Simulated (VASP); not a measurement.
# Ir12F in VASP: relaxation of the atoms with PBE

Aim: the relaxation of the atoms of Ir12F with PBE.

Program: VASP 6.6.1. These are calculated values, not measurements. Logs are shortened: lines on timing, memory, paths and dates and some standing lists are left out, and cuts for length are marked.

## 1. The cell of the first run

The cell holds a slab with vacuum, 13 atoms: a = 5.431 Å, b = 5.431 Å, c = 17.434 Å, α = 90.00°, β = 90.00°, γ = 60.00°.

## 2. Relaxation of the atoms, PBE

Input file INCAR:

```
SYSTEM = Ir12F
ALGO = Normal
EDIFF = 1E-6
EDIFFG = -0.08
ENCUT = 520
GGA = PE
IBRION = 2
ISIF = 2
ISMEAR = -1
KPAR = 4
LASPH = .True.
LCHARG = .False.
LREAL = .False.
LWAVE = .False.
NELM = 80
NSW = 45
PREC = Accurate
SIGMA = 0.15
```

Input file KPOINTS:

```
k-points
0
Gamma
  4 4 1
  0 0 0
```

Input file POSCAR:

```
Ir12F
1.0
    5.4305800000      0.0000000000      0.0000000000
    2.7152900000      4.7030200000      0.0000000000
    0.0000000000      0.0000000000     17.4340500000
Ir F
12 1
Selective dynamics
Direct
    0.1666667000      0.1666667000      0.0573590000  F F F
    0.6666667000      0.1666667000      0.0573590000  F F F
    0.1666667000      0.6666667000      0.0573590000  F F F
    0.6666667000      0.6666667000      0.0573590000  F F F
   -0.1666667000      0.3333333000      0.1845254000  T T T
    0.3333333000      0.3333333000      0.1845254000  T T T
   -0.1666667000      0.8333333000      0.1845254000  T T T
    0.3333333000      0.8333333000      0.1845254000  T T T
    0.0000000000      0.0000000000      0.3116918000  T T T
    0.5000000000      0.0000000000      0.3116918000  T T T
    0.0000000000      0.5000000000      0.3116918000  T T T
    0.5000000000      0.5000000000      0.3116918000  T T T
    0.3449209000      0.8438404000      0.3919944000  T T T
```

Potentials or basis: VASP PAW PBE potentials, release 64 (Ir, F).

Launch:

```sh
cat potpaw_PBE.64/Ir/POTCAR potpaw_PBE.64/F/POTCAR > POTCAR
mpirun -np 4 vasp_std > vasp.out
```

OUTCAR:

```text
SYSTEM = Ir12F
   EDIFF = 1E-6
   EDIFFG = -0.08
   ENCUT = 520
   GGA = PE
   IBRION = 2
   ISIF = 2
   ISMEAR = -1
   LASPH = .True.
   LREAL = .False.
   NELM = 80
   NSW = 45
   PREC = Accurate

 ion  position               nearest neighbor table
   1  0.167  0.167  0.057-   3 2.72   3 2.72   4 2.72   4 2.72   6 2.72   2 2.72   2 2.72   8 2.72
                             5 2.72
   2  0.667  0.167  0.057-   4 2.72   3 2.72   4 2.72   3 2.72   5 2.72   1 2.72   1 2.72   7 2.72
                             6 2.72
   3  0.167  0.667  0.057-   1 2.72   1 2.72   2 2.72   2 2.72   8 2.72   4 2.72   4 2.72   6 2.72
                             7 2.72
   4  0.667  0.667  0.057-   2 2.72   1 2.72   2 2.72   1 2.72   7 2.72   3 2.72   3 2.72   5 2.72
                             8 2.72
   5  0.833  0.333  0.185-   7 2.72   7 2.72   8 2.72   8 2.72   2 2.72   6 2.72   6 2.72   9 2.72
                            12 2.72   4 2.72  11 2.72   1 2.72
   6  0.333  0.333  0.185-   8 2.72   7 2.72   8 2.72   7 2.72   1 2.72   5 2.72   5 2.72  10 2.72
                            11 2.72   3 2.72  12 2.72   2 2.72
   7  0.833  0.833  0.185-   5 2.72   5 2.72   6 2.72   6 2.72   4 2.72   8 2.72   8 2.72  11 2.72
                            10 2.72   2 2.72   9 2.72   3 2.72
   8  0.333  0.833  0.185-   6 2.72   5 2.72   6 2.72   5 2.72   3 2.72   7 2.72   7 2.72  12 2.72
                             9 2.72   1 2.72  10 2.72   4 2.72
   9  0.000  0.000  0.312-  13 2.14  11 2.72  11 2.72  12 2.72  12 2.72  10 2.72  10 2.72   5 2.72
                             8 2.72   7 2.72
  10  0.500  0.000  0.312-  13 2.03  12 2.72  11 2.72  12 2.72  11 2.72   9 2.72   9 2.72   6 2.72
                             7 2.72   8 2.72
  11  0.000  0.500  0.312-   9 2.72   9 2.72  10 2.72  10 2.72  12 2.72  12 2.72   7 2.72   6 2.72
                             5 2.72
  12  0.500  0.500  0.312-  13 2.14  10 2.72   9 2.72  10 2.72   9 2.72  11 2.72  11 2.72   8 2.72
                             5 2.72   6 2.72
  13  0.345  0.844  0.392-  10 2.03  12 2.14   9 2.14

  LATTYP: Found a hexagonal cell.
 ALAT       =     5.4305797945
 C/A-ratio  =     3.2103478191

  Lattice vectors:

 A1 = (  -2.7152900000,  -4.7030200000,   0.0000000000)
 A2 = (   5.4305800000,   0.0000000000,   0.0000000000)
 A3 = (   0.0000000000,   0.0000000000,  17.4340500000)

Analysis of symmetry for initial positions (statically):
=====================================================================
 Subroutine PRICEL returns:
 Original cell was already a primitive cell.

 Routine SETGRP: Setting up the symmetry group for a
 hexagonal supercell.

 Subroutine GETGRP returns: Found  1 space group operations
 (whereof  1 operations were pure point group operations)
 out of a pool of 24 trial point group operations.

The static configuration has the point symmetry C_1 .

Analysis of symmetry for dynamics (positions and initial velocities):
=====================================================================
 Subroutine PRICEL returns:
 Original cell was already a primitive cell.

 Routine SETGRP: Setting up the symmetry group for a
 hexagonal supercell.

 Subroutine GETGRP returns: Found  1 space group operations
 (whereof  1 operations were pure point group operations)
 out of a pool of 24 trial point group operations.

The dynamic configuration has the point symmetry C_1 .

Analysis of constrained symmetry for selective dynamics:
=====================================================================
 Subroutine PRICEL returns:
 Original cell was already a primitive cell.

 Routine SETGRP: Setting up the symmetry group for a
 hexagonal supercell.

 Subroutine GETGRP returns: Found  1 space group operations
 (whereof  1 operations were pure point group operations)
 out of a pool of 24 trial point group operations.

The constrained configuration has the point symmetry C_1 .

 Subroutine INISYM returns: Found  1 space group operations
 (whereof  1 operations are pure point group operations),
 and found     1 'primitive' translations

----------------------------------------------------------------------------------------

                                     Primitive cell

  volume of cell :     445.2678

  direct lattice vectors                    reciprocal lattice vectors
[... 36 lines left out ...]
                13          13

----------------------------------------------------------------------------------------

 KPOINTS: k-points

Automatic generation of k-mesh.
 Grid dimensions read from file:
 generate k-points for:    4    4    1

 Generating k-lattice:

  Cartesian coordinates                     Fractional coordinates (reciprocal lattice)
     0.046035598 -0.026578666  0.000000000     0.250000000  0.000000000  0.000000000
     0.000000000  0.053157333  0.000000000     0.000000000  0.250000000  0.000000000
     0.000000000  0.000000000  0.057359019     0.000000000  0.000000000  1.000000000

  Length of vectors
     0.053157331  0.053157333  0.057359019

  Shift w.r.t. Gamma in fractional coordinates (k-lattice)
     0.000000000  0.000000000  0.000000000

 Subroutine IBZKPT returns following result:
 ===========================================

 Found     10 irreducible k-points:

 Following reciprocal coordinates:
            Coordinates               Weight
  0.000000  0.000000  0.000000      1.000000
  0.250000  0.000000  0.000000      2.000000
  0.250000  0.250000  0.000000      2.000000
  0.000000  0.250000  0.000000      2.000000
  0.500000  0.000000  0.000000      1.000000
  0.500000  0.500000  0.000000      1.000000
  0.000000  0.500000  0.000000      1.000000
  0.500000  0.250000  0.000000      2.000000
  0.250000  0.500000  0.000000      2.000000
 -0.250000  0.250000  0.000000      2.000000
   k-points           NKPTS =     10   k-points in BZ     NKDIM =     10   number of bands    NBANDS=     69
   number of dos      NEDOS =    301   number of ions     NIONS =     13
   total plane-waves  NPLWV = 224000
   dimension x,y,z NGX =    40 NGY =   40 NGZ =  140
   dimension x,y,z NGXF=    80 NGYF=   80 NGZF=  280
   ions per type =              12   1
   NGX,Y,Z   is equivalent  to a cutoff of  12.25, 12.25, 13.35 a.u.
   NGXF,Y,Z  is equivalent  to a cutoff of  24.49, 24.49, 26.70 a.u.
 SYSTEM =  Ir12F
   PREC   = accura    normal or accurate (medium, high low for compatibility)
   ISTART =      0    job   : 0-new  1-cont  2-samecut
   ICHARG =      2    charge: 1-file 2-atom 10-const
   ISPIN  =      1    spin polarized calculation?
   LNONCOLLINEAR =      F non collinear calculations
   LSORBIT =      F    spin-orbit coupling
   LASPH  =      T    aspherical Exc in radial PAW
   ENCUT  =  520.0 eV  38.22 Ry    6.18 a.u.  10.10 10.10 32.42*2*pi/ulx,y,z
   NELM   =     80;   NELMIN=  2; NELMDL= -5     # of ELM steps
   EDIFF  = 0.1E-05   stopping-criterion for ELM
   LREAL  =      F    real-space projection
   EDIFFG = -.8E-01   stopping-criterion for IOM
   NSW    =     45    number of steps for IOM
   IBRION =      2    ionic relax: 0-MD 1-quasi-New 2-CG
   NFREE  =      1    steps in history (QN), initial steepest desc. (CG)
   ISIF   =      2    stress and relaxation
   ISYM   =      2    0-nonsym 1-usesym 2-fastsym
   POTIM  = 0.5000    time-step for ionic-motion
   TEBEG  =    0.0;   TEEND  =   0.0 temperature during run
   PSTRESS=    0.0 pullay stress
   NELECT =     115.0000    total number of electrons
   NUPDOWN=      -1.0000    fix difference up-down
   EMIN   =  10.00;   EMAX   =-10.00  energy-range for DOS
   EFERMI =   0.00;   METHOD = LEGACY
   ISMEAR =    -1;   SIGMA  =   0.15  broadening in eV -4-tet -1-fermi 0-gaus
   EFERMI_NEDOS =   21; number of points for ismear=-14 and -15
   IALGO  =     38    algorithm
   IMIX   =      4    mixing-type and parameters
     AMIX     =   0.40;   BMIX     =  1.00
     AMIX_MAG =   1.60;   BMIX_MAG =  1.00
  volume/ion in A,a.u.               =      34.25       231.14
  Fermi-wavevector in a.u.,A,eV,Ry     =   1.042558  1.970149 14.788550  1.086928
  Thomas-Fermi vector in A             =   2.177229
   LORBIT       =      0    0 simple, 1 ext, 2 COOP (PROOUT), +10 PAW based schemes
   GGA     = PE    functional components
   LHFCALC =     F    Hartree Fock is set to
   AEXX    =    0.0000 exact exchange contribution
   IVDW    =     0    specifies the selected vdW correction
   LEPSILON=     F    determine dielectric tensor
   LRPA    =     F    only Hartree local field effects (RPA)
 conjugate gradient relaxation of ions
 non-spin polarized calculation
  energy-cutoff  :      520.00
  volume of cell :      445.27
 maximum number of plane-waves:     12004
   NGX = 21   NGY = 21   NGZ = 65

--------------------------------------- Ionic step        1  -------------------------------------------

 number of electron     114.9999998 magnetization

 Free energy of the ion-electron system (eV)
  ---------------------------------------------------
  ext. energy  EPLUGINS =         0.00000000
  ---------------------------------------------------
  free energy    TOTEN  =      -102.24151568 eV

  energy without entropy =     -100.98952639  energy(sigma->0) =     -101.61552103

------------------------ aborting loop because EDIFF is reached ----------------------------------------

  FORCE on cell =-STRESS in cart. coord.  units (eV):
  Direction    XX          YY          ZZ          XY          YZ          ZX
  --------------------------------------------------------------------------------------
  -------------------------------------------------------------------------------------
  Total       -2.1202703     -2.2521379      3.1976591      0.1158079     -0.2415850     -0.4228412
  in kB       -7.6292261     -8.1037164     11.5059219      0.4167039     -0.8692791     -1.5214810
  external PRESSURE =      -1.4090069 kB  Pullay stress =       0.0000000 kB
[... 122 lines left out ...]
  FREE ENERGIE OF THE ION-ELECTRON SYSTEM (eV)
  ---------------------------------------------------
  free  energy   TOTEN  =      -102.9062183794 eV

  energy  without entropy=     -101.6985311492  energy(sigma->0) =     -102.30237476

[... ionic steps 4 to 35 ...]

--------------------------------------- Ionic step       36  -------------------------------------------

 number of electron     115.0000007 magnetization

------------------------ aborting loop because EDIFF is reached ----------------------------------------
[... 89 lines left out ...]
--------------------------------------- Ionic step       38  -------------------------------------------

 number of electron     115.0000007 magnetization

 Free energy of the ion-electron system (eV)
  ---------------------------------------------------
  ext. energy  EPLUGINS =         0.00000000
  ---------------------------------------------------
  free energy    TOTEN  =      -103.65403432 eV

  energy without entropy =     -102.50416227  energy(sigma->0) =     -103.07909830

 E-fermi :   0.3611     XC(G=0):  -6.5990

 val. band max:        0.3223608897   @ k =   0.2500   0.2500   0.0000
 cond. band min:       0.3863526661   @ k =   0.5000   0.5000   0.0000
 fundamental gap:      0.0639917764
 Fermi energy:         0.3611118813

 k-point     1 :       0.0000    0.0000    0.0000
  band No.  band energies     occupation
      1     -21.8544      2.00000
      2      -9.8404      2.00000
      3      -7.8073      2.00000
      4      -7.4439      2.00000
      5      -7.1371      2.00000
      6      -7.1295      2.00000
[... 749 lines left out ...]
  FREE ENERGIE OF THE ION-ELECTRON SYSTEM (eV)
  ---------------------------------------------------
  free  energy   TOTEN  =      -103.6540343241 eV

  energy  without entropy=     -102.5041622690  energy(sigma->0) =     -103.07909830

 reached required accuracy - stopping structural energy minimisation
```

Wall time 89 min (4 MPI ranks of Intel Xeon Platinum 8488C (Sapphire Rapids), shared host); peak memory 0.68 GiB.

What came out:

```yaml
Free_energy: -103.6540 eV
Energy_gained_by_relaxing: 108.7 meV/atom
Ionic_steps: 38
Band_gap_on_the_k_mesh: zero (an odd number of electrons rules out a gap without spin polarisation)
```

Step by step:
```
step  energy change (eV)  largest force on free atoms (eV/Å)  pressure (GPa)
   1              0.0000                              4.6954           -0.14
   2             -0.6420                              1.9150           -0.17
   3             -0.6647                              1.3618           -0.32
   4             -0.8704                              0.5758           -0.62
   5             -0.9008                              0.3452           -0.65
   6             -0.9150                              0.1958           -0.67
   7             -0.9151                              0.2028           -0.67
   8             -0.9214                              0.1914           -0.77
   9             -0.9250                              0.2799           -0.92
  10             -0.9290                              0.2713           -1.00
  11             -0.9404                              0.3379           -1.23
  12             -0.9578                              0.4353           -1.64
  13             -0.9561                              0.9017           -2.29
  14             -0.9648                              0.4778           -1.93
  15             -0.9710                              0.4871           -1.97
  16             -0.9882                              0.5255           -2.09
  17             -1.0139                              0.7040           -2.27
  18             -1.0088                              1.4230           -2.52
  19             -1.0224                              0.9459           -2.39
  20             -1.0501                              0.7964           -2.46
  21             -1.1082                              0.5136           -2.68
  22             -1.0627                              1.4529           -3.07
  23             -1.1204                              0.7271           -2.80
  24             -1.1672                              0.7088           -2.81
  25             -1.2174                              0.8426           -2.85
  26             -1.2606                              0.4884           -2.49
  27             -1.2676                              0.7578           -2.26
  28             -1.2974                              0.2888           -2.04
  29             -1.3057                              0.5272           -1.82
  30             -1.3309                              0.3882           -1.63
  31             -1.3631                              0.2783           -1.03
  32             -1.3768                              0.1577           -0.87
  33             -1.3784                              0.2339           -0.80
  34             -1.3880                              0.2119           -0.84
  35             -1.3993                              0.3050           -0.96
  36             -1.4064                              0.2187           -1.00
  37             -1.4101                              0.1556           -1.03
  38             -1.4125                              0.0606           -1.06
```

Final structure:
```yaml
crystal:
  lattice:
    - [5.43058, 0.00000, 0.00000]
    - [2.71529, 4.70302, 0.00000]
    - [0.00000, 0.00000, 17.43405]
  atoms:
    - { symbol: Ir, position: [0.16667, 0.16667, 0.05736] }
    - { symbol: Ir, position: [0.66667, 0.16667, 0.05736] }
    - { symbol: Ir, position: [0.16667, 0.66667, 0.05736] }
    - { symbol: Ir, position: [0.66667, 0.66667, 0.05736] }
    - { symbol: Ir, position: [0.83382, 0.33292, 0.18235] }
    - { symbol: Ir, position: [0.33461, 0.33127, 0.18381] }
    - { symbol: Ir, position: [0.83242, 0.83357, 0.18371] }
    - { symbol: Ir, position: [0.33439, 0.83328, 0.18359] }
    - { symbol: Ir, position: [0.99995, 0.00049, 0.30769] }
    - { symbol: Ir, position: [0.50034, 0.99954, 0.31229] }
    - { symbol: Ir, position: [0.00013, 0.49943, 0.30791] }
    - { symbol: Ir, position: [0.50153, 0.49897, 0.30774] }
    - { symbol: F, position: [0.50046, 0.99828, 0.42534] }
```

Caveat: there is no dipole correction, which matters where the two faces differ; spin-orbit coupling is left out, which moves the levels of the heavy elements.

The gap in the log of VASP goes by the Fermi energy; the results here count the filled bands.